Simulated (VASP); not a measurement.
# CuNiCO (P4/nmm) in VASP: single point with r2SCAN

Aim: the single point of CuNiCO with r2SCAN.

Program: VASP 6.6.1. These are calculated values, not measurements. Logs are shortened: lines on timing, memory, paths and dates and some standing lists are left out, and cuts for length are marked.

**1. The cell of the first run**

It takes space group P4/nmm (No. 129, tetragonal). The conventional cell has a = 3.402 Å, b = 3.402 Å, c = 7.695 Å, α = 90.00°, β = 90.00°, γ = 90.00°. Cu (site symmetry -4m2) has 4 C at 2.08 Å and 4 Cu at 2.41 Å within 2.8 Å. C (site symmetry 4mm) has 4 Cu at 2.08 Å within 2.8 Å. Within 2.4 Å of Ni (site symmetry -4m2) lie 4 O at 1.79 Å. O (site symmetry 4mm) has 4 Ni at 1.79 Å within 2.4 Å.

**2. Single point, r2SCAN**

Contents of POSCAR:

```
CuNiCO
1.0
    3.4018710700      0.0000000000      0.0000000000
    0.0000000000      3.4018710700      0.0000000000
    0.0000000000      0.0000000000      7.6949096800
Cu C Ni O
2 2 2 2
Direct
    0.7500000000      0.2500000000      0.5000000000
    0.2500000000      0.7500000000      0.5000000000
    0.2500000000      0.2500000000      0.3442000000
    0.7500000000      0.7500000000      0.6558000000
    0.2500000000      0.7500000000      0.0000000000
    0.7500000000      0.2500000000      0.0000000000
    0.2500000000      0.2500000000      0.9256000000
    0.7500000000      0.7500000000      0.0744000000
```

Contents of INCAR.step1:

```
PREC = Accurate
ENCUT = 520
ISMEAR = -1
SIGMA = 0.1
LREAL = F
LASPH = T
NELM = 60
NBANDS = 41
GGA = PE
ALGO = Normal
EDIFF = 1E-4
LWAVE = T
LCHARG = F
```

Contents of INCAR.step2:

```
PREC = Accurate
ENCUT = 520
EDIFF = 1E-7
ISMEAR = -1
SIGMA = 0.1
LREAL = F
LASPH = T
NELM = 60
ALGO = Normal
ISIF = 2
LWAVE = F
LCHARG = F
METAGGA = R2SCAN
LMIXTAU = T
NBANDS = 41
ISTART = 1
```

Contents of KPOINTS:

```
regular mesh
0
Gamma
  5 5 3
```

Potentials or basis: VASP PAW PBE potentials, release 64 (Cu, C, Ni, O).

Launch:

```sh
cat potpaw_PBE.64/Cu/POTCAR potpaw_PBE.64/C/POTCAR potpaw_PBE.64/Ni/POTCAR potpaw_PBE.64/O/POTCAR > POTCAR
cp INCAR.step1 INCAR
mpirun -np 1 vasp_std > vasp.out
cp INCAR.step2 INCAR
mpirun -np 1 vasp_std > vasp.out
```

OUTCAR:

```text
PREC = Accurate
   ENCUT = 520
   EDIFF = 1E-7
   ISMEAR = -1
   LREAL = F
   LASPH = T
   NELM = 60
   ISIF = 2
   METAGGA = R2SCAN
   ISTART = 1

 ion  position               nearest neighbor table
   1  0.750  0.250  0.500-   3 2.08   4 2.08   4 2.08   3 2.08   2 2.41   2 2.41   2 2.41   2 2.41

   2  0.250  0.750  0.500-   3 2.08   4 2.08   3 2.08   4 2.08   1 2.41   1 2.41   1 2.41   1 2.41

   3  0.250  0.250  0.344-   1 2.08   2 2.08   2 2.08   1 2.08
   4  0.750  0.750  0.656-   1 2.08   2 2.08   1 2.08   2 2.08
   5  0.250  0.750  0.000-   7 1.79   8 1.79   7 1.79   8 1.79   6 2.41   6 2.41   6 2.41   6 2.41

   6  0.750  0.250  0.000-   7 1.79   8 1.79   8 1.79   7 1.79   5 2.41   5 2.41   5 2.41   5 2.41

   7  0.250  0.250  0.926-   5 1.79   6 1.79   5 1.79   6 1.79
   8  0.750  0.750  0.074-   5 1.79   6 1.79   6 1.79   5 1.79

  LATTYP: Found a simple tetragonal cell.
 ALAT       =     3.4018710700
 C/A-ratio  =     2.2619639374

  Lattice vectors:

 A1 = (   3.4018710700,   0.0000000000,   0.0000000000)
 A2 = (   0.0000000000,   3.4018710700,   0.0000000000)
 A3 = (   0.0000000000,   0.0000000000,   7.6949096800)

Analysis of symmetry for initial positions (statically):
=====================================================================
 Subroutine PRICEL returns:
 Original cell was already a primitive cell.

 Routine SETGRP: Setting up the symmetry group for a
 simple tetragonal supercell.

 Subroutine GETGRP returns: Found 16 space group operations
 (whereof  4 operations were pure point group operations)
 out of a pool of 16 trial point group operations.

The static configuration has the point symmetry C_2h.
 The point group associated with its full space group is D_4h.

Analysis of symmetry for dynamics (positions and initial velocities):
=====================================================================
 Subroutine PRICEL returns:
 Original cell was already a primitive cell.

 Routine SETGRP: Setting up the symmetry group for a
 simple tetragonal supercell.

 Subroutine GETGRP returns: Found 16 space group operations
 (whereof  4 operations were pure point group operations)
 out of a pool of 16 trial point group operations.

The dynamic configuration has the point symmetry C_2h.
 The point group associated with its full space group is D_4h.

 Subroutine INISYM returns: Found 16 space group operations
 (whereof  4 operations are pure point group operations),
 and found     1 'primitive' translations

----------------------------------------------------------------------------------------

                                     Primitive cell

  volume of cell :      89.0511

  direct lattice vectors                    reciprocal lattice vectors
     3.401871070  0.000000000  0.000000000     0.293955879  0.000000000  0.000000000
     0.000000000  3.401871070  0.000000000     0.000000000  0.293955879  0.000000000
     0.000000000  0.000000000  7.694909680     0.000000000  0.000000000  0.129956041

  length of vectors
     3.401871070  3.401871070  7.694909680     0.293955879  0.293955879  0.129956041

  position of ions in fractional coordinates (direct lattice)
     0.750000000  0.250000000  0.500000000
     0.250000000  0.750000000  0.500000000
     0.250000000  0.250000000  0.344200000
     0.750000000  0.750000000  0.655800000
     0.250000000  0.750000000  0.000000000
     0.750000000  0.250000000  0.000000000
     0.250000000  0.250000000  0.925600000
     0.750000000  0.750000000  0.074400000

  ion indices of the primitive-cell ions
   primitive index   ion index
                 1           1
                 2           2
                 3           3
                 4           4
                 5           5
                 6           6
                 7           7
                 8           8

----------------------------------------------------------------------------------------

 KPOINTS: regular mesh

Automatic generation of k-mesh.
 Grid dimensions read from file:
 generate k-points for:    5    5    3

 Generating k-lattice:

  Cartesian coordinates                     Fractional coordinates (reciprocal lattice)
     0.058791176  0.000000000  0.000000000     0.200000000  0.000000000  0.000000000
     0.000000000  0.058791176  0.000000000     0.000000000  0.200000000  0.000000000
     0.000000000  0.000000000  0.043318680     0.000000000  0.000000000  0.333333333

  Length of vectors
     0.058791176  0.058791176  0.043318680

  Shift w.r.t. Gamma in fractional coordinates (k-lattice)
     0.000000000  0.000000000  0.000000000

 Subroutine IBZKPT returns following result:
 ===========================================

 Found     12 irreducible k-points:

 Following reciprocal coordinates:
            Coordinates               Weight
  0.000000  0.000000  0.000000      1.000000
  0.200000  0.000000  0.000000      4.000000
  0.400000  0.000000  0.000000      4.000000
  0.200000  0.200000  0.000000      4.000000
  0.400000  0.200000  0.000000      8.000000
  0.400000  0.400000  0.000000      4.000000
  0.000000  0.000000  0.333333      2.000000
  0.200000  0.000000  0.333333      8.000000
  0.400000  0.000000  0.333333      8.000000
  0.200000  0.200000  0.333333      8.000000
  0.400000  0.200000  0.333333     16.000000
  0.400000  0.400000  0.333333      8.000000
   k-points           NKPTS =     12   k-points in BZ     NKDIM =     12   number of bands    NBANDS=     41
   number of dos      NEDOS =    301   number of ions     NIONS =      8
   total plane-waves  NPLWV =  47040
   dimension x,y,z NGX =    28 NGY =   28 NGZ =   60
   dimension x,y,z NGXF=    56 NGYF=   56 NGZF=  120
   ions per type =               2   2   2   2
   NGX,Y,Z   is equivalent  to a cutoff of  13.68, 13.68, 12.96 a.u.
   NGXF,Y,Z  is equivalent  to a cutoff of  27.37, 27.37, 25.93 a.u.
 SYSTEM =  unknown system
   PREC   = accura    normal or accurate (medium, high low for compatibility)
   ISTART =      1    job   : 0-new  1-cont  2-samecut
   ICHARG =      0    charge: 1-file 2-atom 10-const
   ISPIN  =      1    spin polarized calculation?
   LNONCOLLINEAR =      F non collinear calculations
   LSORBIT =      F    spin-orbit coupling
   LASPH  =      T    aspherical Exc in radial PAW
   ENCUT  =  520.0 eV  38.22 Ry    6.18 a.u.   6.33  6.33 14.31*2*pi/ulx,y,z
   NELM   =     60;   NELMIN=  2; NELMDL=  0     # of ELM steps
   EDIFF  = 0.1E-06   stopping-criterion for ELM
   LREAL  =      F    real-space projection
   EDIFFG = 0.1E-05   stopping-criterion for IOM
   NSW    =      0    number of steps for IOM
   IBRION =     -1    ionic relax: 0-MD 1-quasi-New 2-CG
   NFREE  =      0    steps in history (QN), initial steepest desc. (CG)
   ISIF   =      2    stress and relaxation
   ISYM   =      2    0-nonsym 1-usesym 2-fastsym
   POTIM  = 0.5000    time-step for ionic-motion
   TEBEG  =    0.0;   TEEND  =   0.0 temperature during run
   PSTRESS=    0.0 pullay stress
   NELECT =      62.0000    total number of electrons
   NUPDOWN=      -1.0000    fix difference up-down
   EMIN   =  10.00;   EMAX   =-10.00  energy-range for DOS
   EFERMI =   0.00;   METHOD = LEGACY
   ISMEAR =    -1;   SIGMA  =   0.10  broadening in eV -4-tet -1-fermi 0-gaus
   EFERMI_NEDOS =   21; number of points for ismear=-14 and -15
   IALGO  =     38    algorithm
   IMIX   =      4    mixing-type and parameters
     AMIX     =   0.40;   BMIX     =  1.00
     AMIX_MAG =   1.60;   BMIX_MAG =  1.00
  volume/ion in A,a.u.               =      11.13        75.12
  Fermi-wavevector in a.u.,A,eV,Ry     =   1.450972  2.741939 28.644608  2.105319
  Thomas-Fermi vector in A             =   2.568523
   LORBIT       =      0    0 simple, 1 ext, 2 COOP (PROOUT), +10 PAW based schemes
   METAGGA = R2SCAN    functional components
   LHFCALC =     F    Hartree Fock is set to
   AEXX    =    0.0000 exact exchange contribution
   IVDW    =     0    specifies the selected vdW correction
   LEPSILON=     F    determine dielectric tensor
   LRPA    =     F    only Hartree local field effects (RPA)
 non-spin polarized calculation
  energy-cutoff  :      520.00
  volume of cell :       89.05
 maximum number of plane-waves:      2412
 NGX is ok and might be reduce to    28
   NGX = 13   NGY = 13   NGZ = 29

 number of electron      62.0000015 magnetization

 Free energy of the ion-electron system (eV)
  ---------------------------------------------------
  ext. energy  EPLUGINS =         0.00000000
  ---------------------------------------------------
  free energy    TOTEN  =       -70.10829725 eV

  energy without entropy =      -69.93191179  energy(sigma->0) =      -70.02010452

 E-fermi :   5.3083     XC(G=0): -12.0466

 val. band max:        5.2931241676   @ k =   0.2000   0.0000   0.0000
 cond. band min:       5.3400910726   @ k =   0.2000   0.0000   0.3333
 fundamental gap:      0.0469669050
 Fermi energy:         5.3082762876

 k-point     1 :       0.0000    0.0000    0.0000
  band No.  band energies     occupation
      1     -17.6444      2.00000
      2     -16.4553      2.00000
      3      -7.5653      2.00000
      4      -5.7091      2.00000
      5      -2.1183      2.00000
      6      -2.1183      2.00000
[... 33 lines left out ...]
     40      14.0696      0.00000
     41      14.0756      0.00000

 k-point     2 :       0.2000    0.0000    0.0000
  band No.  band energies     occupation
      1     -17.4292      2.00000
      2     -16.4465      2.00000
      3      -7.2177      2.00000
      4      -5.6514      2.00000
      5      -2.5287      2.00000
      6      -2.3240      2.00000
[... 429 lines left out ...]
     40      14.0497      0.00000
     41      15.2971      0.00000

 k-point    12 :       0.4000    0.4000    0.3333
  band No.  band energies     occupation
      1     -16.4836      2.00000
      2     -16.3551      2.00000
      3      -5.6043      2.00000
      4      -5.3781      2.00000
      5      -4.2241      2.00000
      6      -4.2174      2.00000
[... 33 lines left out ...]
     40      14.3638      0.00000
     41      14.6357      0.00000

------------------------ aborting loop because EDIFF is reached ----------------------------------------

  FORCE on cell =-STRESS in cart. coord.  units (eV):
  Direction    XX          YY          ZZ          XY          YZ          ZX
  --------------------------------------------------------------------------------------
  -------------------------------------------------------------------------------------
  Total       15.8185406     15.8185406     -7.0353780      0.0000000      0.0000000     -0.0000000
  in kB      284.6018834    284.6018834   -126.5781641      0.0000000      0.0000000     -0.0000000
  external PRESSURE =     147.5418676 kB  Pullay stress =       0.0000000 kB

 VOLUME and BASIS-vectors are now :
 -----------------------------------------------------------------------------
  energy-cutoff  :      520.00
  volume of cell :       89.05
      direct lattice vectors                 reciprocal lattice vectors
     3.401871070  0.000000000  0.000000000     0.293955879  0.000000000  0.000000000
     0.000000000  3.401871070  0.000000000     0.000000000  0.293955879  0.000000000
     0.000000000  0.000000000  7.694909680     0.000000000  0.000000000  0.129956041

 POSITION                                       TOTAL-FORCE (eV/Angst)
 -----------------------------------------------------------------------------------
      2.55140      0.85047      3.84745        -0.000000     -0.000000     -0.000000
      0.85047      2.55140      3.84745         0.000000      0.000000     -0.000000
      0.85047      0.85047      2.64859         0.000000      0.000000      2.563115
      2.55140      2.55140      5.04632         0.000000     -0.000000     -2.563115
      0.85047      2.55140      0.00000         0.000000     -0.000000     -0.000000
      2.55140      0.85047      0.00000        -0.000000     -0.000000     -0.000000
      0.85047      0.85047      7.12241        -0.000000     -0.000000     -0.605979
      2.55140      2.55140      0.57250        -0.000000      0.000000      0.605979
 -----------------------------------------------------------------------------------
    total drift:                                0.000000      0.000000     -0.000000

  FREE ENERGIE OF THE ION-ELECTRON SYSTEM (eV)
  ---------------------------------------------------
  free  energy   TOTEN  =       -70.1082972517 eV

  energy  without entropy=      -69.9319117850  energy(sigma->0) =      -70.02010452
```

It took 6.7 min on 1 thread of Intel Xeon 8259CL, shared host; peak memory 0.24 GiB.

What came out:

| Quantity | Value |
| --- | --- |
| Free energy | -70.1083 eV |
| Pressure | 14.8 GPa |
| Largest force | 2.563 eV/Å |
| Band gap on the k mesh | zero (band 31 reaches 5.64 eV, above the bottom of band 32 at 4.41 eV) |

Forces in eV/Å, atoms in the order of the input:
```
Cu   0.000  0.000  0.000
Cu   0.000  0.000  0.000
C    0.000  0.000  2.563
C    0.000  0.000 -2.563
Ni   0.000  0.000  0.000
Ni   0.000  0.000  0.000
O    0.000  0.000 -0.606
O    0.000  0.000  0.606
```

Caveat: the k points lie up to 0.37 Å⁻¹ apart; the PAW data sets were made with another functional, which shifts forces and pressure a little; the run has no spin polarisation.
